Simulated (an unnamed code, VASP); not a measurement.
One calculation of Au, two programs

File INCAR:

```
PREC     = Accurate       # precision mode
ENCUT    = 600            # plane-wave cutoff, eV
EDIFF    = 1E-7           # SCF threshold, eV
ISMEAR   = 0              # smearing method
SIGMA    = 0.15           # smearing width, eV
LREAL    = False          # projectors in reciprocal space
LASPH    = True           # aspherical terms in the spheres
NELM     = 60             # most SCF steps
ALGO     = Fast           # electronic algorithm
ISIF     = 3              # what is computed and relaxed
LWAVE    = False          # write WAVECAR
LCHARG   = False          # write CHGCAR
GGA      = PE             # functional
IBRION   = 2              # ionic algorithm
NSW      = 100            # ionic steps
EDIFFG   = -0.01          # ionic threshold
```

Contents of KPOINTS:

```
regular mesh
0
Gamma
  14 14 8
```

The input POSCAR:

```
Au
1.0
    1.4327106727     -2.5703810381      0.0000000000
    1.4327106727      2.5703810381      0.0000000000
    0.0000000000      0.0000000000      4.8921328885
Au
2
Direct
    0.6501824122      0.3332787908      0.2524473582
    0.3498175878      0.6667212092      0.7475526418
```

Input for the unnamed code:

```yaml
crystal:
  lattice:
    - [1.4327106727, -2.5703810381, 0.0]
    - [1.4327106727, 2.5703810381, 0.0]
    - [0.0, 0.0, 4.8921328885]
  atoms:
    - { symbol: Au, position: [0.6501824122, 0.3332787908, 0.2524473582] }
    - { symbol: Au, position: [0.3498175878, 0.6667212092, 0.7475526418] }
basis:
  ecutwfc: 420
kpoints:
  mp_grid: { grid: [14, 14, 8] }
hamiltonian:
  xc: pbe
scf:
  occupations: { method: gaussian, width: 0.15 }
output:
  forces: true
  stress: true
  eigenvalues: true
  write_density: true
  write_potential: true
  elf: true
  volumetric_format: npy
relax:
  adjacent_minimum: "off"
  f_tol: 0.01
  max_steps: 80
  cell: { stress_tol: 0.1 }
```

Change from the starting cell: all atoms moved at random, sigma 0.1 Å a component; relaxed back.

Alike in both runs: task relaxation of cell and atoms; functional PBE; k mesh 14 × 14 × 8; occupations gaussian, width 0.15 eV; no spin polarisation.

```csv
,VASP,unnamed code
version,VASP 6.6.1,unnamed code
potentials or method,"VASP PAW PBE potentials, release 64 (Au)","scalar-relativistic, plane waves, PAW"
plane-wave cutoff (eV),600,420
valence electrons in the cell,22,38
```

```csv
,VASP,unnamed code,unnamed code less VASP
"gap on the k mesh at the Fermi level, each at its own relaxed structure (eV)",none,none,-
relaxed volume (Å³/atom),17.99,18.01,+0.025
relaxed length of the cell vector where the two differ most in proportion (Å),2.938,2.946,+0.0080
```

A gap of «none» marks a metal or a gap that the smearing closes. VASP's potentials hold 22 valence electrons a cell and the unnamed code's 38, so a difference there can come from the potentials and not from the codes.

Neither program's run includes spin-orbit coupling.

Cost of the runs:

|  | unnamed code | VASP |
| --- | --- | --- |
| wall time | 174 s | not given |
| run on | 1 thread | 1 core |
| processor | Arm Neoverse V2 | Intel Xeon 8259CL |
| launch command | `dft run input.yaml --threads 1 --pin off --max-ram 2560MiB --backend cpu --events-out ev --progress --plain --runs-dir out` | `mpirun -np 1 vasp_std > vasp.out` |

Each time is that of a single run on a shared host, so it is rough. The unnamed code's time covers its whole relaxation, of 6 steps. The unnamed code was a development build. These times show the scale of the cost.
